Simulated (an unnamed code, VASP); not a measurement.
**Si in VASP and in the unnamed code**

```
Si
1.0
     3.97493    0.00000    0.00000
    -1.98746    3.44239    0.00000
     0.00000    0.00000    4.50969
Si
3
Direct
  0.22540 0.00000 0.33333
  0.00000 0.22540 0.66667
  0.77460 0.77460 0.00000
```

Alike in both runs: task relaxation of cell and atoms; functional r2SCAN; k mesh 6 × 6 × 4; occupations gaussian, width 0.1 eV; no spin polarisation.

|  | VASP | unnamed code |
| --- | --- | --- |
| version | VASP 6.6.1 | unnamed code |
| potentials or method | VASP PAW PBE potentials, release 64 (Si), cutoff 600 eV | scalar-relativistic, plane waves, PAW |
| valence electrons in the cell | 12 | 12 |

|  | VASP | unnamed code | unnamed code less VASP |
| --- | --- | --- | --- |
| gap on the k mesh at the Fermi level, each at its own relaxed structure (eV) | none | none | - |
| relaxed volume (Å³/atom) | 16.10 | 16.09 | -0.013 |
| relaxed length of the cell vector where the two differ most in proportion (Å) | 4.397 | 4.405 | +0.0079 |

VASP's potentials were made for PBE, not for r2SCAN. A gap of «none» marks a metal or a gap that the smearing closes.

Noted on VASP's run: the volume moved by over 15 %.
